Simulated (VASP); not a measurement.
Write the native input for VASP 6.6.1 that does the following.

| Quantity | Value |
| --- | --- |
| Task | single point |
| Functional | PBE |
| Dispersion | D3(BJ) |
| Potentials or basis | VASP PAW PBE potentials, release 64 (B, As) |
| Cutoff | 420 eV |
| k mesh | 9 × 9 × 1 |
| Occupations | gaussian, width 0.05 eV |
| Spin | no spin polarisation |
| Dipole correction | yes |
| Further INCAR settings | ALGO = Normal; EDIFF = 1e-06; NBANDS = 16; NELMDL = -8 |

The structure of BAs lies in POSCAR:

```
BAs
1.0
    3.3752581598      0.0000000000      0.0000000000
   -1.6876290799      2.9230593107      0.0000000000
    0.0000000000      0.0000000000     17.5000000000
B As
2 2
Direct
    0.3333333333      0.6666666667      0.2567553419
    0.6666666667      1.3333333333      0.4863905323
    0.6666666667      0.3333333333      0.2571428571
    0.3333333333      1.6666666667      0.4860576821
```

This cell differs from its parent crystal: layers slid over each other, then relaxed in part.

One way to write it, as run:

INCAR

```
PREC = Accurate
ENCUT = 420
EDIFF = 1E-6
ISMEAR = 0
SIGMA = 0.05
LREAL = False
LASPH = True
NELM = 120
ALGO = Normal
ISIF = 2
LWAVE = False
LCHARG = True
LDIPOL = True
IDIPOL = 3
DIPOL = 0.5 0.5 0.372
GGA = PE
IVDW = 12
LELF = True
LVHAR = True
LVACPOTAV = True
NBANDS = 16
GGA_COMPAT = False
NELMDL = -8
```

KPOINTS

```
regular mesh
0
Gamma
  9 9 1
```

Potentials or basis: VASP PAW PBE potentials, release 64 (B, As).

Launch:

```sh
$ cat potpaw_PBE.64/B/POTCAR potpaw_PBE.64/As/POTCAR > POTCAR
$ mpirun -np 1 vasp_std > vasp.out
```

It gave:

```yaml
Band_gap_on_the_k_mesh: 1.05 eV
Dispersion_energy_per_atom: -0.175 eV
```

Caveat: the cell differs from its parent crystal (layers slid over each other, then relaxed in part).

Wall time 88 s on 1 thread of Intel Xeon 8481C (shared host), peak memory 0.25 GiB.
